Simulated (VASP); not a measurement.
# Zr3ZnN3 (P4/mmm) in VASP: single point with PBE

Aim: the single point of Zr3ZnN3 with PBE.

Everything below comes from runs of VASP 6.6.1. Logs are shortened: lines on timing, memory, paths and dates and some standing lists are left out, and cuts for length are marked.

## 1. The cell of the first run

It takes space group P4/mmm (No. 123, tetragonal). Conventional cell: a = 3.213 Å, b = 3.213 Å, c = 8.806 Å, α = 90.00°, β = 90.00°, γ = 90.00°. Zr (site symmetry 4/mmm) has 6 N at 2.21 to 2.27 Å within 2.9 Å. Within 3.3 Å of Zr (site symmetry 4mm) lie 5 N at 2.28 to 2.38 Å and 4 Zn at 3.04 Å and 8 Zr at 3.21 to 3.29 Å. Within 2.9 Å of Zn (site symmetry 4/mmm) lie 2 N at 2.19 Å. Within 2.9 Å of N (site symmetry 4mm) lie 1 Zn at 2.19 Å and 5 Zr at 2.21 to 2.28 Å. Within 3.0 Å of N (site symmetry 4/mmm) lie 6 Zr at 2.27 to 2.38 Å.

## 2. Single point, PBE

INCAR

```
PREC = Accurate ; ENCUT = 600
EDIFF = 1E-6 ; ISMEAR = 0
SIGMA = 0.2 ; LREAL = False
LASPH = True ; NELM = 120
ALGO = Normal ; ISIF = 2
LWAVE = False ; LCHARG = False
GGA = PE ; NBANDS = 40
GGA_COMPAT = False
```

KPOINTS

```
regular mesh
0
Gamma
  5 5 2
```

POSCAR

```
Zr3ZnN3
1.0
    3.2130468683      0.0000000000      0.0000000000
    0.0000000000      3.2130468683      0.0000000000
    0.0000000000      0.0000000000      8.8064863054
Zr Zn N
3 1 3
Direct
    0.0000000000      0.0000000000      0.5000000000
    0.5000000000      0.5000000000      0.7701789073
    0.5000000000      0.5000000000      0.2298210927
    0.0000000000      0.0000000000      0.0000000000
    0.0000000000      0.0000000000      0.7509996765
    0.0000000000      0.0000000000      0.2490003235
    0.5000000000      0.5000000000      0.5000000000
```

Potentials or basis: VASP PAW PBE potentials, release 64 (Zr_sv, Zn, N).

Started as:

```sh
$ cat potpaw_PBE.64/Zr_sv/POTCAR potpaw_PBE.64/Zn/POTCAR potpaw_PBE.64/N/POTCAR > POTCAR
$ mpirun -np 1 vasp_std > vasp.out
```

OUTCAR:

```text
PREC = Accurate
   ENCUT = 600
   EDIFF = 1E-6
   ISMEAR = 0
   LREAL = False
   LASPH = True
   NELM = 120
   ISIF = 2
   GGA = PE

 ion  position               nearest neighbor table
   1  0.000  0.000  0.500-   5 2.21   6 2.21   7 2.27   7 2.27   7 2.27   7 2.27   3 3.29   3 3.29
                             2 3.29   3 3.29   2 3.29   2 3.29   3 3.29   2 3.29
   2  0.500  0.500  0.770-   5 2.28   5 2.28   5 2.28   5 2.28   7 2.38   4 3.04   4 3.04   4 3.04
                             4 3.04   1 3.29   1 3.29   1 3.29   1 3.29
   3  0.500  0.500  0.230-   6 2.28   6 2.28   6 2.28   6 2.28   7 2.38   4 3.04   4 3.04   4 3.04
                             4 3.04   1 3.29   1 3.29   1 3.29   1 3.29
   4  0.000  0.000  0.000-   5 2.19   6 2.19   2 3.04   3 3.04   2 3.04   3 3.04   2 3.04   3 3.04
                             2 3.04   3 3.04
   5  0.000  0.000  0.751-   4 2.19   1 2.21   2 2.28   2 2.28   2 2.28   2 2.28
   6  0.000  0.000  0.249-   4 2.19   1 2.21   3 2.28   3 2.28   3 2.28   3 2.28
   7  0.500  0.500  0.500-   1 2.27   1 2.27   1 2.27   1 2.27   3 2.38   2 2.38

  LATTYP: Found a simple tetragonal cell.
 ALAT       =     3.2130468683
 C/A-ratio  =     2.7408521153

  Lattice vectors:

 A1 = (   3.2130468683,   0.0000000000,   0.0000000000)
 A2 = (   0.0000000000,   3.2130468683,   0.0000000000)
 A3 = (   0.0000000000,   0.0000000000,   8.8064863054)

Analysis of symmetry for initial positions (statically):
=====================================================================
 Subroutine PRICEL returns:
 Original cell was already a primitive cell.

 Routine SETGRP: Setting up the symmetry group for a
 simple tetragonal supercell.

 Subroutine GETGRP returns: Found 16 space group operations
 (whereof 16 operations were pure point group operations)
 out of a pool of 16 trial point group operations.

The static configuration has the point symmetry D_4h.

Analysis of symmetry for dynamics (positions and initial velocities):
=====================================================================
 Subroutine PRICEL returns:
 Original cell was already a primitive cell.

 Routine SETGRP: Setting up the symmetry group for a
 simple tetragonal supercell.

 Subroutine GETGRP returns: Found 16 space group operations
 (whereof 16 operations were pure point group operations)
 out of a pool of 16 trial point group operations.

The dynamic configuration has the point symmetry D_4h.

 Subroutine INISYM returns: Found 16 space group operations
 (whereof 16 operations are pure point group operations),
 and found     1 'primitive' translations

----------------------------------------------------------------------------------------

                                     Primitive cell

  volume of cell :      90.9153

  direct lattice vectors                    reciprocal lattice vectors
     3.213046868  0.000000000  0.000000000     0.311231065  0.000000000  0.000000000
     0.000000000  3.213046868  0.000000000     0.000000000  0.311231065  0.000000000
     0.000000000  0.000000000  8.806486305     0.000000000  0.000000000  0.113552666

  length of vectors
     3.213046868  3.213046868  8.806486305     0.311231065  0.311231065  0.113552666

  position of ions in fractional coordinates (direct lattice)
     0.000000000  0.000000000  0.500000000
     0.500000000  0.500000000  0.770178907
     0.500000000  0.500000000  0.229821093
     0.000000000  0.000000000  0.000000000
     0.000000000  0.000000000  0.750999677
     0.000000000  0.000000000  0.249000323
     0.500000000  0.500000000  0.500000000

  ion indices of the primitive-cell ions
   primitive index   ion index
                 1           1
                 2           2
                 3           3
                 4           4
                 5           5
                 6           6
                 7           7

----------------------------------------------------------------------------------------

 KPOINTS: regular mesh

Automatic generation of k-mesh.
 Grid dimensions read from file:
 generate k-points for:    5    5    2

 Generating k-lattice:

  Cartesian coordinates                     Fractional coordinates (reciprocal lattice)
     0.062246213  0.000000000  0.000000000     0.200000000  0.000000000  0.000000000
     0.000000000  0.062246213  0.000000000     0.000000000  0.200000000  0.000000000
     0.000000000  0.000000000  0.056776333     0.000000000  0.000000000  0.500000000

  Length of vectors
     0.062246213  0.062246213  0.056776333

  Shift w.r.t. Gamma in fractional coordinates (k-lattice)
     0.000000000  0.000000000  0.000000000

 Subroutine IBZKPT returns following result:
 ===========================================

 Found     12 irreducible k-points:

 Following reciprocal coordinates:
            Coordinates               Weight
  0.000000  0.000000  0.000000      1.000000
  0.200000  0.000000  0.000000      4.000000
  0.400000  0.000000  0.000000      4.000000
  0.200000  0.200000  0.000000      4.000000
  0.400000  0.200000  0.000000      8.000000
  0.400000  0.400000  0.000000      4.000000
  0.000000  0.000000  0.500000      1.000000
  0.200000  0.000000  0.500000      4.000000
  0.400000  0.000000  0.500000      4.000000
  0.200000  0.200000  0.500000      4.000000
  0.400000  0.200000  0.500000      8.000000
  0.400000  0.400000  0.500000      4.000000
   k-points           NKPTS =     12   k-points in BZ     NKDIM =     12   number of bands    NBANDS=     40
   number of dos      NEDOS =    301   number of ions     NIONS =      7
   total plane-waves  NPLWV =  54880
   dimension x,y,z NGX =    28 NGY =   28 NGZ =   70
   dimension x,y,z NGXF=    56 NGYF=   56 NGZF=  140
   ions per type =               3   1   3
   NGX,Y,Z   is equivalent  to a cutoff of  14.49, 14.49, 13.21 a.u.
   NGXF,Y,Z  is equivalent  to a cutoff of  28.97, 28.97, 26.43 a.u.
 SYSTEM =  unknown system
   PREC   = accura    normal or accurate (medium, high low for compatibility)
   ISTART =      0    job   : 0-new  1-cont  2-samecut
   ICHARG =      2    charge: 1-file 2-atom 10-const
   ISPIN  =      1    spin polarized calculation?
   LNONCOLLINEAR =      F non collinear calculations
   LSORBIT =      F    spin-orbit coupling
   LASPH  =      T    aspherical Exc in radial PAW
   ENCUT  =  600.0 eV  44.10 Ry    6.64 a.u.   6.42  6.42 17.59*2*pi/ulx,y,z
   NELM   =    120;   NELMIN=  2; NELMDL= -5     # of ELM steps
   EDIFF  = 0.1E-05   stopping-criterion for ELM
   LREAL  =      F    real-space projection
   EDIFFG = 0.1E-04   stopping-criterion for IOM
   NSW    =      0    number of steps for IOM
   IBRION =     -1    ionic relax: 0-MD 1-quasi-New 2-CG
   NFREE  =      0    steps in history (QN), initial steepest desc. (CG)
   ISIF   =      2    stress and relaxation
   ISYM   =      2    0-nonsym 1-usesym 2-fastsym
   POTIM  = 0.5000    time-step for ionic-motion
   TEBEG  =    0.0;   TEEND  =   0.0 temperature during run
   PSTRESS=    0.0 pullay stress
   NELECT =      63.0000    total number of electrons
   NUPDOWN=      -1.0000    fix difference up-down
   EMIN   =  10.00;   EMAX   =-10.00  energy-range for DOS
   EFERMI =   0.00;   METHOD = LEGACY
   ISMEAR =     0;   SIGMA  =   0.20  broadening in eV -4-tet -1-fermi 0-gaus
   EFERMI_NEDOS =   21; number of points for ismear=-14 and -15
   IALGO  =     38    algorithm
   IMIX   =      4    mixing-type and parameters
     AMIX     =   0.40;   BMIX     =  1.00
     AMIX_MAG =   1.60;   BMIX_MAG =  1.00
  volume/ion in A,a.u.               =      12.99        87.65
  Fermi-wavevector in a.u.,A,eV,Ry     =   1.448692  2.737631 28.554666  2.098709
  Thomas-Fermi vector in A             =   2.566504
   LORBIT       =      0    0 simple, 1 ext, 2 COOP (PROOUT), +10 PAW based schemes
   GGA     = PE    functional components
   LHFCALC =     F    Hartree Fock is set to
   AEXX    =    0.0000 exact exchange contribution
   IVDW    =     0    specifies the selected vdW correction
   LEPSILON=     F    determine dielectric tensor
   LRPA    =     F    only Hartree local field effects (RPA)
 non-spin polarized calculation
 Gauss-broadening in eV      SIGMA  =   0.20
  energy-cutoff  :      600.00
  volume of cell :       90.92
 maximum number of plane-waves:      3059
 NGX is ok and might be reduce to    28

 number of electron      63.0000006 magnetization

 Free energy of the ion-electron system (eV)
  ---------------------------------------------------
  ext. energy  EPLUGINS =         0.00000000
  ---------------------------------------------------
  free energy    TOTEN  =       -60.92909857 eV

  energy without entropy =      -60.90048606  energy(sigma->0) =      -60.91479232

 E-fermi :   9.8268     XC(G=0): -12.1180

 val. band max:        9.7861243251   @ k =   0.2000   0.2000   0.0000
 cond. band min:      10.1038130886   @ k =   0.2000   0.0000   0.0000
 fundamental gap:      0.3176887634
 Fermi energy:         9.8267868469

 k-point     1 :       0.0000    0.0000    0.0000
  band No.  band energies     occupation
      1     -39.7169      2.00000
      2     -39.6949      2.00000
      3     -39.5447      2.00000
      4     -18.1466      2.00000
      5     -17.8990      2.00000
      6     -17.5930      2.00000
[... 32 lines left out ...]
     39      12.4830      0.00000
     40      13.0010      0.00000

 k-point     2 :       0.2000    0.0000    0.0000
  band No.  band energies     occupation
      1     -39.6925      2.00000
      2     -39.6769      2.00000
      3     -39.5327      2.00000
      4     -18.1263      2.00000
      5     -18.0043      2.00000
      6     -17.7782      2.00000
[... 32 lines left out ...]
     39      13.5151      0.00000
     40      13.6096      0.00000

 k-point     3 :       0.4000    0.0000    0.0000
  band No.  band energies     occupation
      1     -39.6512      2.00000
      2     -39.6476      2.00000
      3     -39.5147      2.00000
      4     -18.3121      2.00000
      5     -18.2923      2.00000
      6     -18.1326      2.00000
[... 32 lines left out ...]
     39      12.8359      0.00000
     40      13.2654      0.00000

 k-point     4 :       0.2000    0.2000    0.0000
  band No.  band energies     occupation
      1     -39.6702      2.00000
      2     -39.6593      2.00000
      3     -39.5192      2.00000
      4     -18.0872      2.00000
      5     -18.0024      2.00000
      6     -17.7918      2.00000
[... 32 lines left out ...]
     39      12.9900      0.00000
     40      13.3589      0.00000

 k-point     5 :       0.4000    0.2000    0.0000
  band No.  band energies     occupation
      1     -39.6333      2.00000
      2     -39.6305      2.00000
      3     -39.4978      2.00000
      4     -18.2145      2.00000
      5     -18.2055      2.00000
      6     -18.0911      2.00000
[... 32 lines left out ...]
     39      13.2185      0.00000
     40      13.3356      0.00000

 k-point     6 :       0.4000    0.4000    0.0000
  band No.  band energies     occupation
      1     -39.6041      2.00000
      2     -39.6026      2.00000
      3     -39.4702      2.00000
      4     -18.1293      2.00000
      5     -18.1019      2.00000
      6     -18.0357      2.00000
[... 32 lines left out ...]
     39      14.2081      0.00000
     40      14.2707      0.00000

 k-point     7 :       0.0000    0.0000    0.5000
  band No.  band energies     occupation
      1     -39.7159      2.00000
      2     -39.6961      2.00000
      3     -39.5445      2.00000
      4     -18.1615      2.00000
      5     -17.8692      2.00000
      6     -17.5922      2.00000
[... 32 lines left out ...]
     39      12.3490      0.00000
     40      12.4871      0.00000

 k-point     8 :       0.2000    0.0000    0.5000
  band No.  band energies     occupation
      1     -39.6914      2.00000
      2     -39.6780      2.00000
      3     -39.5326      2.00000
      4     -18.1353      2.00000
      5     -17.9867      2.00000
      6     -17.7900      2.00000
[... 32 lines left out ...]
     39      12.9480      0.00000
     40      13.2807      0.00000

 k-point     9 :       0.4000    0.0000    0.5000
  band No.  band energies     occupation
      1     -39.6501      2.00000
      2     -39.6487      2.00000
      3     -39.5147      2.00000
      4     -18.3161      2.00000
      5     -18.2860      2.00000
      6     -18.1272      2.00000
[... 32 lines left out ...]
     39      12.7750      0.00000
     40      13.0351      0.00000

 k-point    10 :       0.2000    0.2000    0.5000
  band No.  band energies     occupation
      1     -39.6692      2.00000
      2     -39.6604      2.00000
      3     -39.5191      2.00000
      4     -18.0939      2.00000
      5     -17.9860      2.00000
      6     -17.7908      2.00000
[... 32 lines left out ...]
     39      12.6098      0.00000
     40      12.8279      0.00000

 k-point    11 :       0.4000    0.2000    0.5000
  band No.  band energies     occupation
      1     -39.6322      2.00000
      2     -39.6315      2.00000
      3     -39.4978      2.00000
      4     -18.2180      2.00000
      5     -18.1998      2.00000
      6     -18.0868      2.00000
[... 32 lines left out ...]
     39      13.0551      0.00000
     40      13.4076      0.00000

 k-point    12 :       0.4000    0.4000    0.5000
  band No.  band energies     occupation
      1     -39.6036      2.00000
      2     -39.6031      2.00000
      3     -39.4702      2.00000
      4     -18.1268      2.00000
      5     -18.1007      2.00000
      6     -18.0384      2.00000
[... 32 lines left out ...]
     39      13.9682      0.00000
     40      14.1840      0.00000

------------------------ aborting loop because EDIFF is reached ----------------------------------------

  FORCE on cell =-STRESS in cart. coord.  units (eV):
  Direction    XX          YY          ZZ          XY          YZ          ZX
  --------------------------------------------------------------------------------------
  -------------------------------------------------------------------------------------
  Total        0.0898730      0.0898730      0.1875083      0.0000000      0.0000000      0.0000000
  in kB        1.5838093      1.5838093      3.3044127      0.0000000      0.0000000      0.0000000
  external PRESSURE =       2.1573437 kB  Pullay stress =       0.0000000 kB

 VOLUME and BASIS-vectors are now :
 -----------------------------------------------------------------------------
  energy-cutoff  :      600.00
  volume of cell :       90.92
      direct lattice vectors                 reciprocal lattice vectors
     3.213046868  0.000000000  0.000000000     0.311231065  0.000000000  0.000000000
     0.000000000  3.213046868  0.000000000     0.000000000  0.311231065  0.000000000
     0.000000000  0.000000000  8.806486305     0.000000000  0.000000000  0.113552666

 POSITION                                       TOTAL-FORCE (eV/Angst)
 -----------------------------------------------------------------------------------
      0.00000      0.00000      4.40324         0.000000     -0.000000     -0.000000
      1.60652      1.60652      6.78257        -0.000000     -0.000000      0.018937
      1.60652      1.60652      2.02392         0.000000      0.000000     -0.018937
      0.00000      0.00000      0.00000         0.000000     -0.000000     -0.000000
      0.00000      0.00000      6.61367         0.000000     -0.000000     -0.006800
      0.00000      0.00000      2.19282         0.000000     -0.000000      0.006800
      1.60652      1.60652      4.40324         0.000000     -0.000000     -0.000000
 -----------------------------------------------------------------------------------
    total drift:                               -0.000000      0.000000     -0.000000

  FREE ENERGIE OF THE ION-ELECTRON SYSTEM (eV)
  ---------------------------------------------------
  free  energy   TOTEN  =       -60.9290985695 eV

  energy  without entropy=      -60.9004860643  energy(sigma->0) =      -60.91479232
```

Run time: 1.7 min. Hardware: 1 thread of Intel Xeon 8481C, shared host; peak memory 0.24 GiB.

Results:

```yaml
Free_energy: -60.9291 eV
Pressure: 0.2 GPa
Largest_force: 0.019 eV/Å
Band_gap_on_the_k_mesh: zero (an odd number of electrons rules out a gap without spin polarisation)
```

Forces on the atoms (eV/Å):
```
Zr   0.000  0.000  0.000
Zr   0.000  0.000  0.019
Zr   0.000  0.000 -0.019
Zn   0.000  0.000  0.000
N    0.000  0.000 -0.007
N    0.000  0.000  0.007
N    0.000  0.000  0.000
```

Levels at points of the mesh, in eV from the Fermi level:
```tsv
k point	band 29	band 30	band 31	band 32	band 33	band 34	band 35	band 36
(0.00, 0.00, 0.00)	-2.93	-2.50	-2.50	-2.00	-1.05	1.21	1.21	1.74
(0.00, 0.00, 0.50)	-2.40	-2.40	-2.01	-1.04	-0.95	0.71	0.71	1.32
```

Caveat: the k points lie up to 0.39 Å⁻¹ apart, too coarse for converged energies and pressures of a metal; an odd number of electrons without spin polarisation forces a metal; a magnetic or distorted state may lie lower.

The gap in the log of VASP goes by the Fermi energy; the results here count the filled bands.